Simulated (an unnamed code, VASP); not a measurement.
# Two plane-wave programs on Si16As

Contents of INCAR:

```
SYSTEM = Si16As
  PREC = Accurate
  ENCUT = 520
  EDIFF = 1E-6
  ISMEAR = -1
  SIGMA = 0.02
  LREAL = Auto
  LASPH = .TRUE.
  NELM = 150
  ALGO = Normal
  ISIF = 2
  LWAVE = .FALSE.
  LCHARG = .FALSE.
  ISPIN = 2
  MAGMOM = 0 0 0 0 0 0 0 0 0 0 0 0 0 0 0 0 1
  LORBIT = 11
  GGA = CA
  IBRION = 2
  NSW = 80
  EDIFFG = -0.03
  KPAR = 2
```

KPOINTS

```
Automatic mesh
0
G
  2 2 2
  0 0 0
```

POSCAR

```
Si16As
1.0
    0.0000000000      5.4300000000      5.4300000000
    5.4300000000      0.0000000000      5.4300000000
    5.4300000000      5.4300000000      0.0000000000
Si As
16 1
Direct
    0.0000000000      0.0000000000      0.0000000000
    0.1250000000      0.1250000000      0.1250000000
    0.0000000000      0.0000000000      0.5000000000
    0.1250000000      0.1250000000      0.6250000000
    0.0000000000      0.5000000000      0.0000000000
    0.1250000000      0.6250000000      0.1250000000
    0.0000000000      0.5000000000      0.5000000000
    0.1250000000      0.6250000000      0.6250000000
    0.5000000000      0.0000000000      0.0000000000
    0.6250000000      0.1250000000      0.1250000000
    0.5000000000      0.0000000000      0.5000000000
    0.6250000000      0.1250000000      0.6250000000
    0.5000000000      0.5000000000      0.0000000000
    0.6250000000      0.6250000000      0.1250000000
    0.5000000000      0.5000000000      0.5000000000
    0.6250000000      0.6250000000      0.6250000000
    0.3784091000      0.3865255000      0.8678451000
```

Input for the unnamed code:

```yaml
crystal:
  lattice:
    - [0.0, 5.43, 5.43]
    - [5.43, 0.0, 5.43]
    - [5.43, 5.43, 0.0]
  atoms:
    - { symbol: Si, position: [0.0, 0.0, 0.0] }
    - { symbol: Si, position: [0.125, 0.125, 0.125] }
    - { symbol: Si, position: [0.0, 0.0, 0.5] }
    - { symbol: Si, position: [0.125, 0.125, 0.625] }
    - { symbol: Si, position: [0.0, 0.5, 0.0] }
    - { symbol: Si, position: [0.125, 0.625, 0.125] }
    - { symbol: Si, position: [0.0, 0.5, 0.5] }
    - { symbol: Si, position: [0.125, 0.625, 0.625] }
    - { symbol: Si, position: [0.5, 0.0, 0.0] }
    - { symbol: Si, position: [0.625, 0.125, 0.125] }
    - { symbol: Si, position: [0.5, 0.0, 0.5] }
    - { symbol: Si, position: [0.625, 0.125, 0.625] }
    - { symbol: Si, position: [0.5, 0.5, 0.0] }
    - { symbol: Si, position: [0.625, 0.625, 0.125] }
    - { symbol: Si, position: [0.5, 0.5, 0.5] }
    - { symbol: Si, position: [0.625, 0.625, 0.625] }
    - { symbol: As, position: [0.3784091, 0.3865255, 0.8678451], spin: 1.0 }
magnetization:
  spin_polarized: true
basis:
  ecutwfc: 420.0
kpoints:
  mp_grid: { grid: [2, 2, 2] }
hamiltonian:
  xc: lda
  pseudopotentials: { kind: paw, paw: { folder: soft_1 } }
scf:
  occupations: { method: fermi_dirac, width: 0.02 }
  lower_state_search: "off"
relax:
  f_tol: 0.03
  max_steps: 60
  adjacent_minimum: "off"
output:
  write_density: true
  write_potential: true
  elf: true
  volumetric_format: npy
```

Alike in both runs: task relaxation of the atoms; functional LDA; k mesh 2 × 2 × 2; occupations fermi-dirac, width 0.02 eV; collinear spin.

|  | VASP | unnamed code |
| --- | --- | --- |
| version | VASP 6.6.1 | unnamed code |
| potentials or method | VASP PAW LDA potentials, release 64 (Si, As) | scalar-relativistic, plane waves, PAW |
| plane-wave cutoff (eV) | 520 | 420 |
| valence electrons in the cell | 69 | 79 |

|  | VASP | unnamed code | unnamed code less VASP |
| --- | --- | --- | --- |
| net moment per atom (μB) | 0.00 | 0.00 | 0.000 |

The unnamed code warns that its potentials were made for another functional, while VASP's fit it. LDA's correlation is that of Perdew and Zunger in VASP and of Perdew and Wang (1992) in the unnamed code. VASP's potentials hold 69 valence electrons a cell and the unnamed code's 79, so a difference there can come from the potentials and not from the codes. The unnamed code's warnings: filled band counts differ across k points, seeded moment not kept.

The k mesh is coarse, so the values compare programs but aren't converged.

Cost of the runs:

- unnamed code: 46 s of wall time on 2 threads of an Arm Neoverse V1, started by `dft run input.yaml --threads 2 --pin off --max-ram 5120MiB --backend cpu --events-out ev --progress --plain --runs-dir out`.

Each time is that of a single run on a shared host, so it is rough. The unnamed code's time covers its whole relaxation, of 4 steps. The unnamed code was a development build.
